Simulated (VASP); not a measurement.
# NbPtS3 (P6_3/mmc) in VASP: notebook, part 2 of 3

VASP 6.6.1. The steps go on from the part before.

### 4 Single point, PBE

INCAR reads:

```
PREC = Accurate
ENCUT = 520
EDIFF = 1E-7
ISMEAR = 0
SIGMA = 0.1
LREAL = F
LASPH = T
NELM = 100
ALGO = Fast
ISIF = 2
LWAVE = F
LCHARG = F
GGA = PE
NBANDS = 52
```

KPOINTS reads:

```
Automatic mesh
0
Gamma
  3 3 4
```

POSCAR reads:

```
NbPtS3
1.0
    6.3863463391      0.0000000000      0.0000000000
   -3.1931731696      5.5307381671      0.0000000000
    0.0000000000      0.0000000000      4.9830468065
Nb Pt S
2 2 6
Direct
    0.3333333333      0.6666666667      0.7500000000
    0.6666666667      0.3333333333      0.2500000000
    0.0000000000      0.0000000000      0.5000000000
    0.0000000000      0.0000000000      0.0000000000
    0.1909910197      0.3819820394      0.2500000000
    0.8090089803      0.1909910197      0.7500000000
    0.8090089803      0.6180179606      0.7500000000
    0.1909910197      0.8090089803      0.2500000000
    0.6180179606      0.8090089803      0.2500000000
    0.3819820394      0.1909910197      0.7500000000
```

Potentials or basis: VASP PAW PBE potentials, release 64 (Nb_sv, Pt, S).

Command:

```bash
$ cat potpaw_PBE.64/Nb_sv/POTCAR potpaw_PBE.64/Pt/POTCAR potpaw_PBE.64/S/POTCAR > POTCAR
$ mpirun -np 1 vasp_std > vasp.out
```

OUTCAR:

```text
PREC = Accurate
   ENCUT = 520
   EDIFF = 1E-7
   ISMEAR = 0
   LREAL = F
   LASPH = T
   NELM = 100
   ISIF = 2
   GGA = PE

 ion  position               nearest neighbor table
   1  0.333  0.667  0.750-
   2  0.667  0.333  0.250-
   3  0.000  0.000  0.500-   9 2.45  10 2.45   6 2.45   8 2.45   7 2.45   5 2.45   4 2.49   4 2.49

   4  0.000  0.000  0.000-   9 2.45  10 2.45   6 2.45   8 2.45   7 2.45   5 2.45   3 2.49   3 2.49

   5  0.191  0.382  0.250-   3 2.45   4 2.45   9 2.73   8 2.73
   6  0.809  0.191  0.750-   3 2.45   4 2.45  10 2.73   7 2.73
   7  0.809  0.618  0.750-   3 2.45   4 2.45  10 2.73   6 2.73
   8  0.191  0.809  0.250-   3 2.45   4 2.45   9 2.73   5 2.73
   9  0.618  0.809  0.250-   3 2.45   4 2.45   8 2.73   5 2.73
  10  0.382  0.191  0.750-   3 2.45   4 2.45   6 2.73   7 2.73

  LATTYP: Found a hexagonal cell.
 ALAT       =     6.3863463391
 C/A-ratio  =     0.7802656702

  Lattice vectors:

 A1 = (   6.3863463391,   0.0000000000,   0.0000000000)
 A2 = (  -3.1931731696,   5.5307381671,   0.0000000000)
 A3 = (   0.0000000000,   0.0000000000,   4.9830468065)

Analysis of symmetry for initial positions (statically):
=====================================================================
 Subroutine PRICEL returns:
 Original cell was already a primitive cell.

 Routine SETGRP: Setting up the symmetry group for a
 hexagonal supercell.

 Subroutine GETGRP returns: Found 24 space group operations
 (whereof 12 operations were pure point group operations)
 out of a pool of 24 trial point group operations.

The static configuration has the point symmetry D_3d.
 The point group associated with its full space group is D_6h.

Analysis of symmetry for dynamics (positions and initial velocities):
=====================================================================
 Subroutine PRICEL returns:
 Original cell was already a primitive cell.

 Routine SETGRP: Setting up the symmetry group for a
 hexagonal supercell.

 Subroutine GETGRP returns: Found 24 space group operations
 (whereof 12 operations were pure point group operations)
 out of a pool of 24 trial point group operations.

The dynamic configuration has the point symmetry D_3d.
 The point group associated with its full space group is D_6h.

 Subroutine INISYM returns: Found 24 space group operations
 (whereof 12 operations are pure point group operations),
 and found     1 'primitive' translations

----------------------------------------------------------------------------------------

                                     Primitive cell

  volume of cell :     176.0072

  direct lattice vectors                    reciprocal lattice vectors
     6.386346339  0.000000000  0.000000000     0.156584054  0.090403846  0.000000000
    -3.193173170  5.530738167  0.000000000     0.000000000  0.180807691  0.000000000
     0.000000000  0.000000000  4.983046806     0.000000000  0.000000000  0.200680435

  length of vectors
     6.386346339  6.386346339  4.983046806     0.180807691  0.180807691  0.200680435

  position of ions in fractional coordinates (direct lattice)
     0.333333333  0.666666667  0.750000000
     0.666666667  0.333333333  0.250000000
     0.000000000  0.000000000  0.500000000
[... 57 lines left out ...]
  0.333333  0.333333  0.500000      2.000000
   k-points           NKPTS =      9   k-points in BZ     NKDIM =      9   number of bands    NBANDS=     52
   number of dos      NEDOS =    301   number of ions     NIONS =     10
   total plane-waves  NPLWV =  92160
   dimension x,y,z NGX =    48 NGY =   48 NGZ =   40
   dimension x,y,z NGXF=    96 NGYF=   96 NGZF=   80
   ions per type =               2   2   6
   NGX,Y,Z   is equivalent  to a cutoff of  12.50, 12.50, 13.34 a.u.
   NGXF,Y,Z  is equivalent  to a cutoff of  24.99, 24.99, 26.69 a.u.
 SYSTEM =  unknown system
   PREC   = accura    normal or accurate (medium, high low for compatibility)
   ISTART =      0    job   : 0-new  1-cont  2-samecut
   ICHARG =      2    charge: 1-file 2-atom 10-const
   ISPIN  =      1    spin polarized calculation?
   LNONCOLLINEAR =      F non collinear calculations
   LSORBIT =      F    spin-orbit coupling
   LASPH  =      T    aspherical Exc in radial PAW
   ENCUT  =  520.0 eV  38.22 Ry    6.18 a.u.  11.87 11.87  9.27*2*pi/ulx,y,z
   NELM   =    100;   NELMIN=  2; NELMDL= -5     # of ELM steps
   EDIFF  = 0.1E-06   stopping-criterion for ELM
   LREAL  =      F    real-space projection
   EDIFFG = 0.1E-05   stopping-criterion for IOM
   NSW    =      0    number of steps for IOM
   IBRION =     -1    ionic relax: 0-MD 1-quasi-New 2-CG
   NFREE  =      0    steps in history (QN), initial steepest desc. (CG)
   ISIF   =      2    stress and relaxation
   ISYM   =      2    0-nonsym 1-usesym 2-fastsym
   POTIM  = 0.5000    time-step for ionic-motion
   TEBEG  =    0.0;   TEEND  =   0.0 temperature during run
   PSTRESS=    0.0 pullay stress
   NELECT =      82.0000    total number of electrons
   NUPDOWN=      -1.0000    fix difference up-down
   EMIN   =  10.00;   EMAX   =-10.00  energy-range for DOS
   EFERMI =   0.00;   METHOD = LEGACY
   ISMEAR =     0;   SIGMA  =   0.10  broadening in eV -4-tet -1-fermi 0-gaus
   EFERMI_NEDOS =   21; number of points for ismear=-14 and -15
   IALGO  =     68    algorithm
   IMIX   =      4    mixing-type and parameters
     AMIX     =   0.40;   BMIX     =  1.00
     AMIX_MAG =   1.60;   BMIX_MAG =  1.00
  volume/ion in A,a.u.               =      17.60       118.78
  Fermi-wavevector in a.u.,A,eV,Ry     =   1.269120  2.398289 21.914427  1.610665
  Thomas-Fermi vector in A             =   2.402178
   LORBIT       =      0    0 simple, 1 ext, 2 COOP (PROOUT), +10 PAW based schemes
   GGA     = PE    functional components
   LHFCALC =     F    Hartree Fock is set to
   AEXX    =    0.0000 exact exchange contribution
   IVDW    =     0    specifies the selected vdW correction
   LEPSILON=     F    determine dielectric tensor
   LRPA    =     F    only Hartree local field effects (RPA)
 non-spin polarized calculation
 RMM-DIIS sequential band-by-band and
 Gauss-broadening in eV      SIGMA  =   0.10
  energy-cutoff  :      520.00
  volume of cell :      176.01
 maximum number of plane-waves:      4782
 NGX is ok and might be reduce to    48

 number of electron      81.9999998 magnetization

 Free energy of the ion-electron system (eV)
  ---------------------------------------------------
  ext. energy  EPLUGINS =         0.00000000
  ---------------------------------------------------
  free energy    TOTEN  =       -53.10252201 eV

  energy without entropy =      -53.00361772  energy(sigma->0) =      -53.05306986

 E-fermi :   8.7994     XC(G=0): -11.2975

 val. band max:        8.7721223873   @ k =   0.0000   0.0000   0.0000
 cond. band min:       8.8067250807   @ k =   0.3333  -0.0000   0.2500
 fundamental gap:      0.0346026933
 Fermi energy:         8.7993888237

 k-point     1 :       0.0000    0.0000    0.0000
  band No.  band energies     occupation
      1     -47.5516      2.00000
      2     -47.5510      2.00000
      3     -23.5380      2.00000
      4     -23.5380      2.00000
      5     -23.5356      2.00000
      6     -23.5311      2.00000
[... 484 lines left out ...]
     51      11.0674      0.00000
     52      11.0674      0.00000

------------------------ aborting loop because EDIFF is reached ----------------------------------------

  FORCE on cell =-STRESS in cart. coord.  units (eV):
  Direction    XX          YY          ZZ          XY          YZ          ZX
  --------------------------------------------------------------------------------------
  -------------------------------------------------------------------------------------
  Total       -0.1656306     -0.1656306     -0.1092656      0.0000000      0.0000000      0.0000000
  in kB       -1.5077200     -1.5077200     -0.9946343      0.0000000      0.0000000      0.0000000
  external PRESSURE =      -1.3366914 kB  Pullay stress =       0.0000000 kB

 VOLUME and BASIS-vectors are now :
 -----------------------------------------------------------------------------
  energy-cutoff  :      520.00
  volume of cell :      176.01
      direct lattice vectors                 reciprocal lattice vectors
     6.386346339  0.000000000  0.000000000     0.156584054  0.090403846  0.000000000
    -3.193173170  5.530738167  0.000000000     0.000000000  0.180807691  0.000000000
     0.000000000  0.000000000  4.983046806     0.000000000  0.000000000  0.200680435

 POSITION                                       TOTAL-FORCE (eV/Angst)
 -----------------------------------------------------------------------------------
     -0.00000      3.68716      3.73729        -0.000000     -0.000000      0.000000
      3.19317      1.84358      1.24576        -0.000000      0.000000      0.000000
      0.00000      0.00000      2.49152        -0.000000      0.000000      0.000000
      0.00000      0.00000      0.00000        -0.000000      0.000000      0.000000
     -0.00000      2.11264      1.24576         0.000000     -0.015529      0.000000
      4.55674      1.05632      3.73729         0.013448     -0.007764      0.000000
      3.19317      3.41810      3.73729        -0.000000      0.015529     -0.000000
     -1.36357      4.47442      1.24576        -0.013448      0.007764     -0.000000
      1.36357      4.47442      1.24576         0.013448      0.007764     -0.000000
      1.82960      1.05632      3.73729        -0.013448     -0.007764     -0.000000
 -----------------------------------------------------------------------------------
    total drift:                                0.000000     -0.000000      0.000000

  FREE ENERGIE OF THE ION-ELECTRON SYSTEM (eV)
  ---------------------------------------------------
  free  energy   TOTEN  =       -53.1025220071 eV

  energy  without entropy=      -53.0036177224  energy(sigma->0) =      -53.05306986
```

Run time: 16 min. Hardware: 1 thread of Oxide Virtual Turin-like, shared host; peak memory 0.3 GiB.

Results:

| Property | Result |
| --- | --- |
| Free energy | -53.1025 eV |
| Pressure | -0.1 GPa |
| Largest force | 0.016 eV/Å |
| Band gap on the k mesh | zero (bands 41 and 42 overlap by 0.56 eV) |

Forces in eV/Å, atoms in the order of the input:
```
Nb   0.000  0.000  0.000
Nb   0.000  0.000  0.000
Pt   0.000  0.000  0.000
Pt   0.000  0.000  0.000
S    0.000 -0.016  0.000
S    0.013 -0.008  0.000
S    0.000  0.016  0.000
S   -0.013  0.008  0.000
S    0.013  0.008  0.000
S   -0.013 -0.008  0.000
```

Levels at points of the mesh, in eV from the Fermi level:
```tsv
k point	band 36	band 37	band 38	band 39	band 40	band 41	band 42	band 43	band 44	band 45
(0.00, 0.00, 0.00)	-1.79	-1.05	-1.05	-0.89	-0.50	-0.21	-0.21	-0.06	-0.03	0.19
(0.00, 0.00, 0.50)	-1.52	-1.24	-1.24	-0.17	-0.17	0.03	0.03	0.03	0.03	0.31
```

Caveat: the k points lie up to 0.38 Å⁻¹ apart, too coarse for converged energies and pressures of a metal; spin-orbit coupling is left out, which moves the levels of the heavy elements.

### 5 Single point, PBE

This run uses another cell than the first one, of 19.15 Å³/atom.

INCAR reads:

```
  ALGO = Normal
  EDIFF = 1E-7
  ENCUT = 520
  GGA = PE
  ISIF = 2
  ISMEAR = 0
  LASPH = T
  LCHARG = F
  LREAL = F
  LWAVE = F
  NBANDS = 52
  NELM = 100
  PREC = Accurate
  SIGMA = 0.1
```

KPOINTS reads:

```
k-points
0
Gamma
  3 3 4
```

POSCAR reads:

```
NbPtS3
1.0
    6.3725836082      0.0000000000      0.0000000000
   -3.1862918041      5.5188192925      0.0000000000
    0.0000000000      0.0000000000      5.4444275587
Nb Pt S
2 2 6
Direct
    0.3333333333      0.6666666667      0.7500000000
    0.6666666667      0.3333333333      0.2500000000
    0.0000000000      0.0000000000      0.5000000000
    0.0000000000      0.0000000000      0.0000000000
    0.1460000000      0.2919999999      0.2500000000
    0.8540000000      0.1460000000      0.7500000000
    0.8540000000      0.7080000001      0.7500000000
    0.1460000000      0.8540000000      0.2500000000
    0.7080000001      0.8540000000      0.2500000000
    0.2919999999      0.1460000000      0.7500000000
```

Command:

```bash
$ cat potpaw_PBE.64/Nb_sv/POTCAR potpaw_PBE.64/Pt/POTCAR potpaw_PBE.64/S/POTCAR > POTCAR
$ mpirun -np 1 vasp_std > vasp.out
```

It took 4 min on 1 thread of Oxide Virtual Turin-like, shared host; peak memory 0.29 GiB.

The run converged. Its results:

```yaml
Free_energy: -41.8922 eV
Pressure: 38.7 GPa
Largest_force: 10.316 eV/Å
Band_gap_on_the_k_mesh: zero (bands 41 and 42 overlap by 0.59 eV)
```

Forces on the atoms (eV/Å):
```
Nb    0.000   0.000   0.000
Nb    0.000   0.000   0.000
Pt    0.000   0.000   0.000
Pt    0.000   0.000   0.000
S     0.000  10.316   0.000
S    -8.934   5.158   0.000
S     0.000 -10.316   0.000
S     8.934  -5.158   0.000
S    -8.934  -5.158   0.000
S     8.934   5.158   0.000
```

Stress tensor (GPa, compression positive):
```
28.53  0.00  0.00
 0.00 28.53  0.00
 0.00  0.00 58.94
```

Levels at points of the mesh, in eV from the Fermi level:
```tsv
k point	band 38	band 39	band 40	band 41	band 42	band 43	band 44	band 45
(0.00, 0.00, 0.00)	-0.83	-0.83	-0.54	-0.13	-0.13	-0.12	0.09	0.43
(0.00, 0.00, 0.50)	-1.33	-0.16	-0.16	-0.16	-0.16	0.06	0.06	0.11
```

Caveat: the k points lie up to 0.38 Å⁻¹ apart, too coarse for converged energies and pressures of a metal; spin-orbit coupling is left out, which moves the levels of the heavy elements; forces of over 1 eV/Å act on the atoms, so gaps and moduli don't describe the material at rest.

(Continued in part 3 of 3.)

The gap in the log of VASP goes by the Fermi energy; the results here count the filled bands.